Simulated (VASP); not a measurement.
# GaN (P6_3mc) in VASP: single point with PBE

Aim: the single point of GaN with PBE.

Everything below comes from runs of VASP 6.6.1. Logs are shortened: lines on timing, memory, paths and dates and some standing lists are left out, and cuts for length are marked.

## Step 1: The cell of the first run

It takes space group P6_3mc (No. 186, hexagonal). The conventional cell has a = 3.180 Å, b = 3.180 Å, c = 5.166 Å, α = 90.00°, β = 90.00°, γ = 120.00°. Within 2.6 Å of Ga (site symmetry 3m) lie 4 N at 1.94 to 1.95 Å. N (site symmetry 3m) has 4 Ga at 1.94 to 1.95 Å within 2.6 Å.

## Step 2: Single point, PBE

Input file INCAR:

```
SYSTEM = GaN
PREC     = Accurate       ! precision mode
ENCUT    = 600            ! plane-wave cutoff, eV
EDIFF    = 1E-6           ! SCF threshold, eV
ISMEAR   = 0              ! smearing method
SIGMA    = 0.01           ! smearing width, eV
LREAL    = .FALSE.        ! projectors in reciprocal space
LASPH    = .TRUE.         ! aspherical terms in the spheres
NELM     = 120            ! most SCF steps
ALGO     = Normal         ! electronic algorithm
ISIF     = 2              ! what is computed and relaxed
LWAVE    = .FALSE.        ! write WAVECAR
LCHARG   = .FALSE.        ! write CHGCAR
GGA      = PE             ! functional
NBANDS   = 26             ! bands
GGA_COMPAT= .FALSE.
```

Input file KPOINTS:

```
Automatic mesh
0
G
  12 12 4
  0 0 0
```

Input file POSCAR:

```
GaN
1.0
    3.1799995473      0.0000000000      0.0000000000
   -1.5899997737      2.7539603920      0.0000000000
    0.0000000000      0.0000000000      5.1660000000
Ga N
2 2
Direct
    0.3333333333      0.6666666667     -0.0010352176
    0.6666666667      0.3333333333      0.4989647824
    0.3333333333      0.6666666667      0.3760352176
    0.6666666667      0.3333333333      0.8760352176
```

Potentials or basis: VASP PAW PBE potentials, release 64 (Ga_d, N).

The run is started by

```bash
$ cat potpaw_PBE.64/Ga_d/POTCAR potpaw_PBE.64/N/POTCAR > POTCAR
$ mpirun -np 1 vasp_std > vasp.out
```

OUTCAR:

```text
SYSTEM = GaN
   PREC = Accurate
   ENCUT = 600
   EDIFF = 1E-6
   ISMEAR = 0
   LREAL = .FALSE.
   LASPH = .TRUE.
   NELM = 120
   ISIF = 2
   GGA = PE

 ion  position               nearest neighbor table
   1  0.333  0.667  0.999-   4 1.94   4 1.94   4 1.94   3 1.95
   2  0.667  0.333  0.499-   3 1.94   3 1.94   3 1.94   4 1.95
   3  0.333  0.667  0.376-   2 1.94   2 1.94   2 1.94   1 1.95
   4  0.667  0.333  0.876-   1 1.94   1 1.94   1 1.94   2 1.95

  LATTYP: Found a hexagonal cell.
 ALAT       =     3.1799995473
 C/A-ratio  =     1.6245285332

  Lattice vectors:

 A1 = (   3.1799995473,   0.0000000000,   0.0000000000)
 A2 = (  -1.5899997737,   2.7539603920,   0.0000000000)
 A3 = (   0.0000000000,   0.0000000000,   5.1660000000)

Analysis of symmetry for initial positions (statically):
=====================================================================
 Subroutine PRICEL returns:
 Original cell was already a primitive cell.

 Routine SETGRP: Setting up the symmetry group for a
 hexagonal supercell.

 Subroutine GETGRP returns: Found 12 space group operations
 (whereof  6 operations were pure point group operations)
 out of a pool of 24 trial point group operations.

The static configuration has the point symmetry C_3v.
 The point group associated with its full space group is C_6v.

Analysis of symmetry for dynamics (positions and initial velocities):
=====================================================================
 Subroutine PRICEL returns:
 Original cell was already a primitive cell.

 Routine SETGRP: Setting up the symmetry group for a
 hexagonal supercell.

 Subroutine GETGRP returns: Found 12 space group operations
 (whereof  6 operations were pure point group operations)
 out of a pool of 24 trial point group operations.

The dynamic configuration has the point symmetry C_3v.
 The point group associated with its full space group is C_6v.

 Subroutine INISYM returns: Found 12 space group operations
 (whereof  6 operations are pure point group operations),
 and found     1 'primitive' translations

----------------------------------------------------------------------------------------

                                     Primitive cell

  volume of cell :      45.2417

  direct lattice vectors                    reciprocal lattice vectors
[... 83 lines left out ...]
   ISTART =      0    job   : 0-new  1-cont  2-samecut
   ICHARG =      2    charge: 1-file 2-atom 10-const
   ISPIN  =      1    spin polarized calculation?
   LNONCOLLINEAR =      F non collinear calculations
   LSORBIT =      F    spin-orbit coupling
   LASPH  =      T    aspherical Exc in radial PAW
   ENCUT  =  600.0 eV  44.10 Ry    6.64 a.u.   6.35  6.35 10.32*2*pi/ulx,y,z
   NELM   =    120;   NELMIN=  2; NELMDL= -5     # of ELM steps
   EDIFF  = 0.1E-05   stopping-criterion for ELM
   LREAL  =      F    real-space projection
   EDIFFG = 0.1E-04   stopping-criterion for IOM
   NSW    =      0    number of steps for IOM
   IBRION =     -1    ionic relax: 0-MD 1-quasi-New 2-CG
   NFREE  =      0    steps in history (QN), initial steepest desc. (CG)
   ISIF   =      2    stress and relaxation
   ISYM   =      2    0-nonsym 1-usesym 2-fastsym
   POTIM  = 0.5000    time-step for ionic-motion
   TEBEG  =    0.0;   TEEND  =   0.0 temperature during run
   PSTRESS=    0.0 pullay stress
   NELECT =      36.0000    total number of electrons
   NUPDOWN=      -1.0000    fix difference up-down
   EMIN   =  10.00;   EMAX   =-10.00  energy-range for DOS
   EFERMI =   0.00;   METHOD = LEGACY
   ISMEAR =     0;   SIGMA  =   0.01  broadening in eV -4-tet -1-fermi 0-gaus
   EFERMI_NEDOS =   21; number of points for ismear=-14 and -15
   IALGO  =     38    algorithm
   IMIX   =      4    mixing-type and parameters
     AMIX     =   0.40;   BMIX     =  1.00
     AMIX_MAG =   1.60;   BMIX_MAG =  1.00
  volume/ion in A,a.u.               =      11.31        76.33
  Fermi-wavevector in a.u.,A,eV,Ry     =   1.517036  2.866783 31.312433  2.301399
  Thomas-Fermi vector in A             =   2.626346
   LORBIT       =      0    0 simple, 1 ext, 2 COOP (PROOUT), +10 PAW based schemes
   GGA     = PE    functional components
   LHFCALC =     F    Hartree Fock is set to
   AEXX    =    0.0000 exact exchange contribution
   IVDW    =     0    specifies the selected vdW correction
   LEPSILON=     F    determine dielectric tensor
   LRPA    =     F    only Hartree local field effects (RPA)
 non-spin polarized calculation
 Gauss-broadening in eV      SIGMA  =   0.01
  energy-cutoff  :      600.00
  volume of cell :       45.24
 maximum number of plane-waves:      1530
 NGX is ok and might be reduce to    28

 number of electron      35.9999995 magnetization

 Free energy of the ion-electron system (eV)
  ---------------------------------------------------
  ext. energy  EPLUGINS =         0.00000000
  ---------------------------------------------------
  free energy    TOTEN  =       -24.28942236 eV

  energy without entropy =      -24.28942236  energy(sigma->0) =      -24.28942236

 E-fermi :   5.5420     XC(G=0): -11.7221

 val. band max:        5.4212526556   @ k =   0.0000   0.0000   0.0000
 cond. band min:       7.4073961151   @ k =   0.0000   0.0000   0.0000
 fundamental gap:      1.9861434595
 Fermi energy:         5.5420184012

 k-point     1 :       0.0000    0.0000    0.0000
  band No.  band energies     occupation
      1     -10.6386      2.00000
      2      -9.6841      2.00000
      3      -8.0195      2.00000
      4      -8.0045      2.00000
      5      -8.0045      2.00000
      6      -7.9409      2.00000
[... 685 lines left out ...]
     25      16.5320      0.00000
     26      18.4303      0.00000

 [... further k-points ...]
[... 5 lines left out ...]
  --------------------------------------------------------------------------------------
  -------------------------------------------------------------------------------------
  Total        1.9419064      1.9419064      2.1899989     -0.0000000      0.0000000      0.0000000
  in kB       68.7701106     68.7701106     77.5559887     -0.0000000      0.0000000      0.0000000
  external PRESSURE =      71.6987366 kB  Pullay stress =       0.0000000 kB

 VOLUME and BASIS-vectors are now :
 -----------------------------------------------------------------------------
  energy-cutoff  :      600.00
  volume of cell :       45.24
      direct lattice vectors                 reciprocal lattice vectors
     3.179999547  0.000000000  0.000000000     0.314465454  0.181556714  0.000000000
    -1.589999774  2.753960392  0.000000000     0.000000000  0.363113429  0.000000000
     0.000000000  0.000000000  5.166000000     0.000000000  0.000000000  0.193573364

 POSITION                                       TOTAL-FORCE (eV/Angst)
 -----------------------------------------------------------------------------------
     -0.00000      1.83597      5.16065        -0.000000      0.000000     -0.002067
      1.59000      0.91799      2.57765         0.000000     -0.000000     -0.002067
     -0.00000      1.83597      1.94260        -0.000000      0.000000      0.002067
      1.59000      0.91799      4.52560         0.000000     -0.000000      0.002067
 -----------------------------------------------------------------------------------
    total drift:                               -0.000000     -0.000000     -0.000413

  FREE ENERGIE OF THE ION-ELECTRON SYSTEM (eV)
  ---------------------------------------------------
  free  energy   TOTEN  =       -24.2894223559 eV

  energy  without entropy=      -24.2894223559  energy(sigma->0) =      -24.28942236
```

OSZICAR:

```text
N       E                     dE             d eps       ncg     rms          rms(c)
DAV:   1     0.298945340554E+03    0.29895E+03   -0.19165E+04  3228   0.281E+03
DAV:   2     0.114172086297E+02   -0.28753E+03   -0.27151E+03  3196   0.527E+02
DAV:   3    -0.269591062717E+02   -0.38376E+02   -0.37784E+02  3572   0.153E+02
DAV:   4    -0.283087335653E+02   -0.13496E+01   -0.13435E+01  3360   0.308E+01
DAV:   5    -0.283396781650E+02   -0.30945E-01   -0.30916E-01  3736   0.453E+00    0.110E+01
DAV:   6    -0.242017704494E+02    0.41379E+01   -0.99347E+00  4920   0.500E+01    0.301E+00
DAV:   7    -0.243077389153E+02   -0.10597E+00   -0.15004E+00  3122   0.961E+00    0.270E+00
DAV:   8    -0.243039106208E+02    0.38283E-02   -0.14759E-01  4698   0.545E+00    0.792E-01
DAV:   9    -0.242888406826E+02    0.15070E-01   -0.52558E-02  4834   0.395E+00    0.338E-01
DAV:  10    -0.242895319657E+02   -0.69128E-03   -0.39603E-03  3176   0.519E-01    0.706E-02
DAV:  11    -0.242894185813E+02    0.11338E-03   -0.86291E-04  4204   0.549E-01    0.408E-02
DAV:  12    -0.242894259781E+02   -0.73968E-05   -0.10226E-04  3200   0.730E-02    0.396E-02
DAV:  13    -0.242894284903E+02   -0.25122E-05   -0.97791E-05  4478   0.968E-02    0.414E-02
DAV:  14    -0.242894238079E+02    0.46824E-05   -0.14297E-05  3120   0.307E-02    0.277E-02
DAV:  15    -0.242894228040E+02    0.10039E-05   -0.19267E-06  2658   0.975E-03    0.179E-02
DAV:  16    -0.242894223559E+02    0.44812E-06   -0.24333E-06  2640   0.125E-02
   1 F= -.24289422E+02 E0= -.24289422E+02  d E =-.896801E-68
```

Run time: 57 s. Hardware: 1 thread of Intel Xeon (Emerald Rapids), shared host; peak memory 0.22 GiB.

What came out:

| Property | Result |
| --- | --- |
| Free energy | -24.2894 eV |
| Pressure | 7.2 GPa |
| Band gap on the k mesh | 1.99 eV |

Forces on the atoms (eV/Å):
```
Ga   0.000  0.000 -0.002
Ga   0.000  0.000 -0.002
N    0.000  0.000  0.002
N    0.000  0.000  0.002
```

Stress tensor (GPa, compression positive):
```
6.88 0.00 0.00
0.00 6.88 0.00
0.00 0.00 7.76
```

Levels at points of the mesh, in eV from the valence-band top:
```
           k point  band 16  band 17  band 18  band 19  band 20  band 21
(0.00, 0.00, 0.00)    -0.03     0.00     0.00     1.99     4.29     9.28
(0.50, 0.00, 0.00)    -2.78    -2.22    -1.01     5.08     5.63     6.10
(0.00, 0.00, 0.50)    -0.54    -0.54    -0.54     4.31     4.31     8.54
(0.50, 0.00, 0.50)    -1.97    -1.89    -1.89     4.45     4.45     7.83
```

Caveat: the cell stands under pressure. PBE gaps usually lie below the measured ones, often by a third to a half.
